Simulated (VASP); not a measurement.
A run of VASP 6.6.1 is set up as follows.

File INCAR:

```
  ALGO = Normal
  DIPOL = 0.5 0.5 0.341
  EDIFF = 1E-6
  ENCUT = 520
  GGA = PE
  IDIPOL = 3
  ISIF = 2
  ISMEAR = 0
  ISPIN = 2
  LASPH = T
  LCHARG = T
  LDIPOL = T
  LELF = T
  LORBIT = 11
  LREAL = F
  LVACPOTAV = T
  LVHAR = T
  LWAVE = F
  MAGMOM = 0 0 0 3
  NBANDS = 19
  NELM = 150
  PREC = Accurate
  SIGMA = 0.1
```

File KPOINTS:

```
k-points
0
Gamma
  9 9 1
```

File POSCAR:

```
Al3N
1.0
    2.8567582918      0.0000000000      0.0000000000
    0.0000000000      2.8567582918      0.0000000000
    0.0000000000      0.0000000000     21.1746954317
Al N
3 1
Direct
    0.5000000000      0.5000000000      0.1889047242
    0.0000000000      0.0000000000      0.2873641967
    0.5000000000      0.5000000000      0.3860596464
    0.5000000000      0.6666666667      0.5027083136
```

Potentials or basis: VASP PAW PBE potentials, release 64 (Al, N).

Launch:

```bash
$ cat potpaw_PBE.64/Al/POTCAR potpaw_PBE.64/N/POTCAR > POTCAR
$ mpirun -np 1 vasp_std > vasp.out
```

(1) Estimate the net moment.

(2) Predict the site moments.

(3) What does it give for the largest force?

## Answers

(1) 2.25 μB per cell.

(2) Al -0.01, -0.03 (each value once); N +1.61 μB.

(3) 1.612 eV/Å.

The PBE single point behind this (4 atoms in its input) took 2.4 min on one MPI rank of Intel Xeon 6975P-C (Granite Rapids). The host was shared, so the time is rough.
